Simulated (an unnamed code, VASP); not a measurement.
# One calculation of Si2C3, two programs

File INCAR:

```
SYSTEM = Si2C3
PREC = Accurate
ENCUT = 600
EDIFF = 1E-7
ISMEAR = 0
SIGMA = 0.2
LREAL = .False.
LASPH = .True.
NELM = 100
ALGO = Normal
ISIF = 3
LWAVE = .False.
LCHARG = .False.
GGA = PE
IBRION = 2
NSW = 80
EDIFFG = -0.025
```

The input KPOINTS:

```
regular mesh
0
Gamma
  12 12 1
  0 0 0
```

Contents of POSCAR:

```
Si2C3
1.0
    2.5996390103      0.0419052976     -0.0155441945
   -1.2635284529      2.2464854430      0.0625638168
   -0.1371411245      0.5581922235     22.6636874152
Si C
4 6
Direct
    0.6615261931      0.3888741091      0.1950249045
    0.7943802743      0.4299602808      0.3046500372
    0.2809369209      0.6793662253      0.6943115718
    0.4100873810      0.6336294412      0.7953737476
    0.6293952223      0.3398235452      0.7585618601
    0.6131273167      0.3510020280     -0.0027907993
    0.6195630959      0.2986894618      0.5045507644
    0.2624378782      0.6376802304      0.9944484176
    0.3519606142      0.5008509700      0.2534242160
    0.3765851034      0.7401237082      0.5024452802
```

Input for the unnamed code:

```yaml
crystal:
  lattice:
    - [2.5996390103, 0.0419052976, -0.0155441945]
    - [-1.2635284529, 2.246485443, 0.0625638168]
    - [-0.1371411245, 0.5581922235, 22.6636874152]
  atoms:
    - { symbol: Si, position: [0.6615261931, 0.3888741091, 0.1950249045] }
    - { symbol: Si, position: [0.7943802743, 0.4299602808, 0.3046500372] }
    - { symbol: Si, position: [0.2809369209, 0.6793662253, 0.6943115718] }
    - { symbol: Si, position: [0.410087381, 0.6336294412, 0.7953737476] }
    - { symbol: C, position: [0.6293952223, 0.3398235452, 0.7585618601] }
    - { symbol: C, position: [0.6131273167, 0.351002028, -0.0027907993] }
    - { symbol: C, position: [0.6195630959, 0.2986894618, 0.5045507644] }
    - { symbol: C, position: [0.2624378782, 0.6376802304, 0.9944484176] }
    - { symbol: C, position: [0.3519606142, 0.50085097, 0.253424216] }
    - { symbol: C, position: [0.3765851034, 0.7401237082, 0.5024452802] }
basis:
  ecutwfc: 420
kpoints:
  mp_grid: { grid: [12, 12, 1] }
hamiltonian:
  xc: pbe
scf:
  occupations: { method: gaussian, width: 0.2 }
  lower_state_search: "off"
output:
  forces: true
  stress: true
  eigenvalues: true
relax:
  adjacent_minimum: "off"
  f_tol: 0.025
  max_steps: 60
  cell: { stress_tol: 0.25 }
```

Change from the starting cell: cell x1, atoms moved at random (sigma 0.15 Å) and cell strained at random (1.5 %), then relaxed without symmetry.

Alike in both runs: task relaxation of cell and atoms; functional PBE; k mesh 12 × 12 × 1; occupations gaussian, width 0.2 eV; no spin polarisation.

|  | VASP | unnamed code |
| --- | --- | --- |
| version | VASP 6.6.1 | unnamed code |
| potentials or method | VASP PAW PBE potentials, release 64 (Si, C), cutoff 600 eV | scalar-relativistic, plane waves, PAW |
| valence electrons in the cell | 40 | 40 |

VASP gave:

```
gap on the k mesh at the Fermi level, each at its own relaxed structure (eV) : none
relaxed volume (Å³/atom)                                                     : 13.55
relaxed cell length with the largest relative difference (Å)                 : 22.740
```

Q: Estimate the unnamed code's values.

A: gap on the k mesh at the Fermi level, each at its own relaxed structure (eV): none; relaxed volume (Å³/atom): 13.68; relaxed cell length with the largest relative difference (Å): 22.939.

A gap of «none» marks a metal or a gap that the smearing closes.

How long it took:

- unnamed code: 8.5 min of wall time on 1 thread of an Intel Xeon at 2.5 GHz (Skylake/Cascade Lake), started by `dft run input.yaml --threads 1 --pin off --max-ram 2560MiB --backend cpu --events-out ev --progress --plain --runs-dir out`.

Each time is that of a single run on a host shared with other jobs, which can slow it. The unnamed code's time covers its whole relaxation, of 8 steps. The unnamed code was a development build. These times show the scale of the cost.
